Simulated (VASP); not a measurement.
A run of VASP 6.6.1 is set up as follows.

Contents of INCAR:

```
  ALGO = Normal
  DIPOL = 0.5 0.5 0.331
  EDIFF = 1E-6
  EDIFFG = -0.025
  ENCUT = 520
  GGA = PE
  IBRION = 2
  IDIPOL = 3
  ISIF = 2
  ISMEAR = 0
  KPAR = 4
  LASPH = T
  LCHARG = F
  LDIPOL = T
  LREAL = F
  LWAVE = F
  NELM = 60
  NSW = 36
  PREC = Accurate
  SIGMA = 0.1
```

KPOINTS

```
k-points
0
Gamma
  5 5 1
```

File POSCAR:

```
LiTa12
1.0
    5.7486197044      0.0000000000      0.0000000000
   -1.9162065681      5.4198506339      0.0000000000
    0.0000000000      0.0000000000     20.0266897310
Ta Li
12 1
Selective dynamics
Direct
    0.2500000000      0.2500000000      0.1997334584  F F F
    0.2500000000      0.7500000000      0.1997334584  F F F
    0.7500000000      0.2500000000      0.1997334584  F F F
    0.7500000000      0.7500000000      0.1997334584  F F F
    0.0000000000      0.0000000000      0.3127671385  F F F
    0.0000000000      0.5000000000      0.3127671385  F F F
    0.5000000000      0.0000000000      0.3127671385  F F F
    0.5000000000      0.5000000000      0.3127671385  F F F
    0.2500000000      0.2500000000      0.4257663071  F F F
    0.2500000000      0.7500000000      0.4257663071  F F F
    0.7500000000      0.2500000000      0.4257663071  F F F
    0.7500000000      0.7500000000      0.4257663071  F F F
    0.3333333333      0.5833333333      0.5474681451  F F T
```

Potentials or basis: VASP PAW PBE potentials, release 64 (Ta_pv, Li_sv).

Command:

```sh
$ cat potpaw_PBE.64/Ta_pv/POTCAR potpaw_PBE.64/Li_sv/POTCAR > POTCAR
$ mpirun -np 4 vasp_std > vasp.out
```

Task: What does it give for the energy gained by relaxing?

Result: 0.4 meV/atom.

Task: Estimate the band gap on the k mesh.

Result: Zero (an odd number of electrons rules out a gap without spin polarisation).

Step by step:
```tsv
step	energy change (eV)	largest force on free atoms (eV/Å)	pressure (GPa)
1	0.0000	0.1785	-1.99
2	-0.0014	0.1498	-1.99
3	-0.0042	0.0660	-2.01
4	-0.0036	0.0878	-2.05
5	-0.0049	0.0008	-2.03
```

Caveat: the cutoff is under 1.25 times the usual one of these potentials, so pressure, stress and relaxed cells hold a basis-set (Pulay) error; spin-orbit coupling is left out, which moves the levels of the heavy elements.

Run time: the PBE relaxation behind this (13 atoms in its input) took 18 min of wall time on 4 MPI ranks of Intel Xeon 6975P-C (Granite Rapids). The host was shared, so the time is rough.
